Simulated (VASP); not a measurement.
# SiC (P6_3mc) in VASP: settings compared

SiC is run at these levels: PBE, LDA; tasks: single point.

All numbers are computed with VASP 6.6.1; they aren't measurements. Logs are shortened: lines on timing, memory, paths and dates and some standing lists are left out, and cuts for length are marked.

### Step 1. The cell of the first run

It takes space group P6_3mc (No. 186, hexagonal). Conventional cell: a = 3.075 Å, b = 3.075 Å, c = 5.048 Å, α = 90.00°, β = 90.00°, γ = 120.00°. Si (site symmetry 3m) has 4 C at 1.88 to 1.90 Å within 2.5 Å. Within 2.5 Å of C (site symmetry 3m) lie 4 Si at 1.88 to 1.90 Å.

### Step 2. Single point, PBE

The input, INCAR:

```
PREC = Accurate ; ENCUT = 600
EDIFF = 1E-6 ; ISMEAR = 0
SIGMA = 0.01 ; LREAL = F
LASPH = T ; NELM = 120
ALGO = Normal ; ISIF = 2
LWAVE = F ; LCHARG = T
GGA = PE ; LELF = T
LVHAR = T ; NBANDS = 16
GGA_COMPAT = F
```

The input, KPOINTS:

```
Automatic mesh
0
Gamma
  6 6 2
```

The input, POSCAR:

```
SiC
1.0
    3.0753562516      0.0000000000      0.0000000000
   -1.5376781258      2.6633366395      0.0000000000
    0.0000000000      0.0000000000      5.0481081077
Si C
2 2
Direct
    0.3333333333      0.6666666667     -0.0004084095
    0.6666666667      0.3333333333      0.4995915905
    0.3333333333      0.6666666667      0.3754084095
    0.6666666667      0.3333333333      0.8754084095
```

Potentials or basis: VASP PAW PBE potentials, release 64 (Si, C).

Command:

```
$ cat potpaw_PBE.64/Si/POTCAR potpaw_PBE.64/C/POTCAR > POTCAR
$ mpirun -np 1 vasp_std > vasp.out
```

OUTCAR:

```text
PREC = Accurate
   ENCUT = 600
   EDIFF = 1E-6
   ISMEAR = 0
   LREAL = F
   LASPH = T
   NELM = 120
   ISIF = 2
   GGA = PE

 ion  position               nearest neighbor table
   1  0.333  0.667  1.000-   4 1.88   4 1.88   4 1.88   3 1.90   2 3.09   2 3.09   2 3.09   2 3.09
                             2 3.09   2 3.09
   2  0.667  0.333  0.500-   3 1.88   3 1.88   3 1.88   4 1.90   1 3.09   1 3.09   1 3.09   1 3.09
                             1 3.09   1 3.09
   3  0.333  0.667  0.375-   2 1.88   2 1.88   2 1.88   1 1.90
   4  0.667  0.333  0.875-   1 1.88   1 1.88   1 1.88   2 1.90

  LATTYP: Found a hexagonal cell.
 ALAT       =     3.0753562516
 C/A-ratio  =     1.6414710020

  Lattice vectors:

 A1 = (   3.0753562516,   0.0000000000,   0.0000000000)
 A2 = (  -1.5376781258,   2.6633366395,   0.0000000000)
 A3 = (   0.0000000000,   0.0000000000,   5.0481081077)

Analysis of symmetry for initial positions (statically):
=====================================================================
 Subroutine PRICEL returns:
 Original cell was already a primitive cell.

 Routine SETGRP: Setting up the symmetry group for a
 hexagonal supercell.

 Subroutine GETGRP returns: Found 12 space group operations
 (whereof  6 operations were pure point group operations)
 out of a pool of 24 trial point group operations.

The static configuration has the point symmetry C_3v.
 The point group associated with its full space group is C_6v.

Analysis of symmetry for dynamics (positions and initial velocities):
=====================================================================
 Subroutine PRICEL returns:
 Original cell was already a primitive cell.

 Routine SETGRP: Setting up the symmetry group for a
 hexagonal supercell.

 Subroutine GETGRP returns: Found 12 space group operations
 (whereof  6 operations were pure point group operations)
 out of a pool of 24 trial point group operations.

The dynamic configuration has the point symmetry C_3v.
 The point group associated with its full space group is C_6v.

 Subroutine INISYM returns: Found 12 space group operations
 (whereof  6 operations are pure point group operations),
 and found     1 'primitive' translations

[... 86 lines left out ...]
   NELM   =    120;   NELMIN=  2; NELMDL= -5     # of ELM steps
   EDIFF  = 0.1E-05   stopping-criterion for ELM
   LREAL  =      F    real-space projection
   EDIFFG = 0.1E-04   stopping-criterion for IOM
   NSW    =      0    number of steps for IOM
   IBRION =     -1    ionic relax: 0-MD 1-quasi-New 2-CG
   NFREE  =      0    steps in history (QN), initial steepest desc. (CG)
   ISIF   =      2    stress and relaxation
   ISYM   =      2    0-nonsym 1-usesym 2-fastsym
   POTIM  = 0.5000    time-step for ionic-motion
   TEBEG  =    0.0;   TEEND  =   0.0 temperature during run
   PSTRESS=    0.0 pullay stress
   NELECT =      16.0000    total number of electrons
   NUPDOWN=      -1.0000    fix difference up-down
   EMIN   =  10.00;   EMAX   =-10.00  energy-range for DOS
   EFERMI =   0.00;   METHOD = LEGACY
   ISMEAR =     0;   SIGMA  =   0.01  broadening in eV -4-tet -1-fermi 0-gaus
   EFERMI_NEDOS =   21; number of points for ismear=-14 and -15
   IALGO  =     38    algorithm
   IMIX   =      4    mixing-type and parameters
     AMIX     =   0.40;   BMIX     =  1.00
     AMIX_MAG =   1.60;   BMIX_MAG =  1.00
  volume/ion in A,a.u.               =      10.34        69.76
  Fermi-wavevector in a.u.,A,eV,Ry     =   1.192975  2.254396 19.363676  1.423190
  Thomas-Fermi vector in A             =   2.329001
   LORBIT       =      0    0 simple, 1 ext, 2 COOP (PROOUT), +10 PAW based schemes
   GGA     = PE    functional components
   LHFCALC =     F    Hartree Fock is set to
   AEXX    =    0.0000 exact exchange contribution
   IVDW    =     0    specifies the selected vdW correction
   LEPSILON=     F    determine dielectric tensor
   LRPA    =     F    only Hartree local field effects (RPA)
 non-spin polarized calculation
 Gauss-broadening in eV      SIGMA  =   0.01
  energy-cutoff  :      600.00
  volume of cell :       41.35
 maximum number of plane-waves:      1404
 NGX is ok and might be reduce to    28
   NGX = 13   NGY = 13   NGZ = 21

 number of electron      16.0000001 magnetization

 Free energy of the ion-electron system (eV)
  ---------------------------------------------------
  ext. energy  EPLUGINS =         0.00000000
  ---------------------------------------------------
  free energy    TOTEN  =       -30.09985685 eV

  energy without entropy =      -30.09985685  energy(sigma->0) =      -30.09985685

 E-fermi :   8.3998     XC(G=0): -11.3507

 val. band max:        8.2683681829   @ k =   0.0000   0.0000   0.0000
 cond. band min:      10.5381254682   @ k =   0.3333   0.3333   0.0000
 fundamental gap:      2.2697572853
 Fermi energy:         8.3997770060

 k-point     1 :       0.0000    0.0000    0.0000
  band No.  band energies     occupation
      1      -7.3066      2.00000
      2      -3.7386      2.00000
      3      -0.4369      2.00000
      4       6.9516      2.00000
      5       6.9516      2.00000
      6       8.1521      2.00000
[... 243 lines left out ...]
      3       0.5177      2.00000
      4       0.5177      2.00000
      5       2.6269      2.00000
      6       2.6269      2.00000
[... 8 lines left out ...]
     15      19.9191      0.00000
     16      19.9191      0.00000

------------------------ aborting loop because EDIFF is reached ----------------------------------------

  FORCE on cell =-STRESS in cart. coord.  units (eV):
  Direction    XX          YY          ZZ          XY          YZ          ZX
  --------------------------------------------------------------------------------------
  -------------------------------------------------------------------------------------
  Total        0.8270516      0.8270516      0.9947236      0.0000000      0.0000000      0.0000000
  in kB       32.0474189     32.0474189     38.5445394      0.0000000      0.0000000      0.0000000
  external PRESSURE =      34.2131257 kB  Pullay stress =       0.0000000 kB

 VOLUME and BASIS-vectors are now :
 -----------------------------------------------------------------------------
  energy-cutoff  :      600.00
  volume of cell :       41.35
      direct lattice vectors                 reciprocal lattice vectors
     3.075356252  0.000000000  0.000000000     0.325165580  0.187734435  0.000000000
    -1.537678126  2.663336640  0.000000000     0.000000000  0.375468871  0.000000000
     0.000000000  0.000000000  5.048108108     0.000000000  0.000000000  0.198094014

 POSITION                                       TOTAL-FORCE (eV/Angst)
 -----------------------------------------------------------------------------------
     -0.00000      1.77556      5.04605         0.000000      0.000000     -0.032753
      1.53768      0.88778      2.52199         0.000000     -0.000000     -0.032753
     -0.00000      1.77556      1.89510         0.000000     -0.000000      0.032753
      1.53768      0.88778      4.41916        -0.000000      0.000000      0.032753
 -----------------------------------------------------------------------------------
    total drift:                               -0.000000      0.000000     -0.000203

  FREE ENERGIE OF THE ION-ELECTRON SYSTEM (eV)
  ---------------------------------------------------
  free  energy   TOTEN  =       -30.0998568501 eV

  energy  without entropy=      -30.0998568501  energy(sigma->0) =      -30.09985685
```

OSZICAR:

```text
N       E                     dE             d eps       ncg     rms          rms(c)
DAV:   1     0.304174453387E+02    0.30417E+02   -0.77000E+03   448   0.999E+02
DAV:   2    -0.310057118516E+02   -0.61423E+02   -0.56296E+02   664   0.166E+02
DAV:   3    -0.338104205990E+02   -0.28047E+01   -0.27938E+01   584   0.318E+01
DAV:   4    -0.338311600452E+02   -0.20739E-01   -0.20735E-01   520   0.339E+00
DAV:   5    -0.338313681900E+02   -0.20814E-03   -0.20814E-03   544   0.319E-01    0.125E+01
DAV:   6    -0.301912065129E+02    0.36402E+01   -0.66367E+00   552   0.157E+01    0.563E+00
DAV:   7    -0.301179193769E+02    0.73287E-01   -0.11121E+00   616   0.615E+00    0.247E+00
DAV:   8    -0.301010730999E+02    0.16846E-01   -0.46841E-02   512   0.139E+00    0.631E-01
DAV:   9    -0.300995145295E+02    0.15586E-02   -0.76831E-03   568   0.592E-01    0.122E-01
DAV:  10    -0.300998294972E+02   -0.31497E-03   -0.10059E-03   528   0.183E-01    0.570E-02
DAV:  11    -0.300998552020E+02   -0.25705E-04   -0.95035E-05   560   0.689E-02    0.135E-02
DAV:  12    -0.300998563298E+02   -0.11278E-05   -0.65278E-06   560   0.160E-02    0.394E-03
DAV:  13    -0.300998568501E+02   -0.52032E-06   -0.40913E-07   352   0.432E-03
   1 F= -.30099857E+02 E0= -.30099857E+02  d E =-.158428E-78
```

stdout:

```text
POSCAR found type information on POSCAR SiC
 POSCAR found :  2 types and       4 ions
 scaLAPACK will be used
 LDA part: xc-table for (Slater+PW92), standard interpolation
 POSCAR, INCAR and KPOINTS ok, starting setup
 FFT: planning ... GRIDC
 FFT: planning ... GRID_SOFT
 FFT: planning ... GRID
 WAVECAR not read
 entering main loop
```

Run time: 8.9 s. Hardware: 1 thread of Intel Xeon Platinum 8559C (Emerald Rapids), shared host; peak memory 0.16 GiB.

What came out:

* Free energy: -30.0999 eV
* Pressure: 3.4 GPa
* Largest force: 0.033 eV/Å
* Band gap on the k mesh: 2.27 eV, indirect (least direct gap 3.97 eV)

Forces in eV/Å, atoms in the order of the input:
```
Si   0.000  0.000 -0.033
Si   0.000  0.000 -0.033
C    0.000  0.000  0.033
C    0.000  0.000  0.033
```

Levels at points of the mesh, in eV from the valence-band top:
| k point | band 4 | band 5 | band 6 | band 7 | band 8 | band 9 | band 10 | band 11 | band 12 | band 13 |
| --- | --- | --- | --- | --- | --- | --- | --- | --- | --- | --- |
| (0.00, 0.00, 0.00) | -1.32 | -1.32 | -0.12 | 0.00 | 0.00 | 4.81 | 6.21 | 6.67 | 6.67 | 7.75 |
| (0.50, 0.00, 0.00) | -6.29 | -5.44 | -3.32 | -3.29 | -1.20 | 2.78 | 4.22 | 6.88 | 7.13 | 10.05 |
| (0.00, 0.00, 0.50) | -4.45 | -0.71 | -0.71 | -0.71 | -0.71 | 5.90 | 5.90 | 7.35 | 7.35 | 7.35 |
| (0.50, 0.00, 0.50) | -8.27 | -2.45 | -2.45 | -2.33 | -2.33 | 3.28 | 3.28 | 5.25 | 5.25 | 10.37 |

Caveat: the k points lie up to 0.62 Å⁻¹ apart.

### Step 3. Single point, PBE

The input, INCAR:

```
SYSTEM = SiC
ALGO = Normal
EDIFF = 1E-6
ENCUT = 600
GGA = PE
GGA_COMPAT = .False.
ISIF = 2
ISMEAR = 0
LASPH = .True.
LCHARG = .False.
LREAL = .False.
LWAVE = .False.
NBANDS = 16
NELM = 120
PREC = Accurate
SIGMA = 0.01
```

The input, KPOINTS:

```
k-points
0
Gamma
  6 6 2
  0 0 0
```

POSCAR is that of step 2.

Potentials or basis: VASP PAW PBE potentials, release 64 (Si, C).

Command:

```
$ cat potpaw_PBE.64/Si/POTCAR potpaw_PBE.64/C/POTCAR > POTCAR
$ mpirun -np 1 vasp_std > vasp.out
```

Wall time 8.4 s (1 thread of Intel Xeon Platinum 8559C (Emerald Rapids), shared host); peak memory 0.16 GiB.

The run converged. Its results:

| Quantity | Value |
| --- | --- |
| Free energy | -30.0999 eV |
| Pressure | 3.4 GPa |
| Largest force | 0.033 eV/Å |
| Band gap on the k mesh | 2.27 eV, indirect (least direct gap 3.97 eV) |

Forces in eV/Å, atoms in the order of the input:
```
Si   0.000  0.000 -0.033
Si   0.000  0.000 -0.033
C    0.000  0.000  0.033
C    0.000  0.000  0.033
```

Stress tensor (GPa, compression positive):
```
3.20 0.00 0.00
0.00 3.20 0.00
0.00 0.00 3.85
```

Levels at points of the mesh, in eV from the valence-band top:
```
           k point  band 5  band 6  band 7  band 8  band 9  band 10  band 11  band 12
(0.00, 0.00, 0.00)   -1.32   -0.12    0.00    0.00    4.81     6.21     6.67     6.67
(0.50, 0.00, 0.00)   -5.44   -3.32   -3.29   -1.20    2.78     4.22     6.88     7.13
(0.00, 0.00, 0.50)   -0.71   -0.71   -0.71   -0.71    5.90     5.90     7.35     7.35
(0.50, 0.00, 0.50)   -2.45   -2.45   -2.33   -2.33    3.28     3.28     5.25     5.25
```

Caveat: the k points lie up to 0.62 Å⁻¹ apart.

### Step 4. Single point, LDA

The input, INCAR:

```
PREC     = Accurate       # precision mode
ENCUT    = 600            # plane-wave cutoff, eV
EDIFF    = 1E-6           # SCF threshold, eV
ISMEAR   = 0              # smearing method
SIGMA    = 0.01           # smearing width, eV
LREAL    = F              # projectors in reciprocal space
LASPH    = T              # aspherical terms in the spheres
NELM     = 120            # most SCF steps
ALGO     = Normal         # electronic algorithm
ISIF     = 2              # what is computed and relaxed
LWAVE    = F              # write WAVECAR
LCHARG   = F              # write CHGCAR
NBANDS   = 16             # bands
GGA_COMPAT= F
```

The input, KPOINTS:

```
Automatic mesh
0
Gamma
  6 6 2
```

POSCAR is that of step 3.

Potentials or basis: VASP PAW LDA potentials, release 64 (Si, C).

Command:

```
$ cat potpaw_LDA.64/Si/POTCAR potpaw_LDA.64/C/POTCAR > POTCAR
$ mpirun -np 1 vasp_std > vasp.out
```

It took 7.6 s on 1 thread of Intel Xeon Platinum 8559C (Emerald Rapids), shared host; peak memory 0.15 GiB.

It converged, with:

* Free energy: -33.2653 eV
* Pressure: -3.8 GPa
* Largest force: 0.038 eV/Å
* Band gap on the k mesh: 2.14 eV, indirect (least direct gap 3.87 eV)

Forces in eV/Å, atoms in the order of the input:
```
Si   0.000  0.000 -0.038
Si   0.000  0.000 -0.038
C    0.000  0.000  0.038
C    0.000  0.000  0.038
```

Stress tensor (GPa, compression positive):
```
-4.12  0.00  0.00
 0.00 -4.12  0.00
 0.00  0.00 -3.25
```

Levels at points of the mesh, in eV from the valence-band top:
| k point | band 4 | band 5 | band 6 | band 7 | band 8 | band 9 | band 10 | band 11 | band 12 | band 13 |
| --- | --- | --- | --- | --- | --- | --- | --- | --- | --- | --- |
| (0.00, 0.00, 0.00) | -1.32 | -1.32 | -0.12 | 0.00 | 0.00 | 4.76 | 6.22 | 6.55 | 6.55 | 7.65 |
| (0.50, 0.00, 0.00) | -6.28 | -5.45 | -3.33 | -3.32 | -1.20 | 2.67 | 4.13 | 6.81 | 7.03 | 9.92 |
| (0.00, 0.00, 0.50) | -4.43 | -0.71 | -0.71 | -0.71 | -0.71 | 5.84 | 5.84 | 7.24 | 7.24 | 7.24 |
| (0.50, 0.00, 0.50) | -8.28 | -2.45 | -2.45 | -2.33 | -2.33 | 3.21 | 3.21 | 5.15 | 5.15 | 10.25 |

Caveat: the k points lie up to 0.62 Å⁻¹ apart. A k mesh can miss the band edges.
